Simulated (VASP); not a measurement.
Wanted: the native input for a VASP 6.6.1 run.

```
Task                   : single point
Functional             : LDA
Potentials or basis    : VASP PAW LDA potentials, release 64 (Zn, O)
Cutoff                 : 520 eV
k mesh                 : 8 × 8 × 4
Occupations            : gaussian, width 0.01 eV
Spin                   : no spin polarisation
Dipole correction      : no
Further INCAR settings : ALGO = Normal; EDIFF = 1e-06; NBANDS = 26
```

The structure of ZnO lies in POSCAR:

```
ZnO
1.0
    3.2190173103      0.0000000000      0.0000000000
   -1.6095086551      2.7877507659      0.0000000000
    0.0000000000      0.0000000000      5.0978049033
Zn O
2 2
Direct
    0.3333333333      0.6666666667      0.4975428525
    0.6666666667      0.3333333333     -0.0024571475
    0.6666666667      0.3333333333      0.3814671475
    0.3333333333      0.6666666667      0.8814671475
```

This cell differs from its parent crystal: film at in-plane strain +0.01.

These files were run (other wordings do the same):

INCAR

```
SYSTEM = ZnO
PREC = Accurate ; ENCUT = 520
EDIFF = 1E-6 ; ISMEAR = 0
SIGMA = 0.01 ; LREAL = .FALSE.
LASPH = .TRUE. ; NELM = 80
ALGO = Normal ; ISIF = 2
LWAVE = .FALSE. ; LCHARG = .FALSE.
NBANDS = 26
```

KPOINTS

```
Automatic mesh
0
G
  8 8 4
  0 0 0
```

Potentials or basis: VASP PAW LDA potentials, release 64 (Zn, O).

Command:

```bash
$ cat potpaw_LDA.64/Zn/POTCAR potpaw_LDA.64/O/POTCAR > POTCAR
$ mpirun -np 1 vasp_std > vasp.out
```

Results of the run:

```
Pressure               : -0.4 GPa
Band gap on the k mesh : 0.82 eV
```

Caveat: the cell differs from its parent crystal (film at in-plane strain +0.01).

It took 41 s on 1 thread of Intel Xeon 8259CL, on a shared host, peak memory 0.16 GiB.
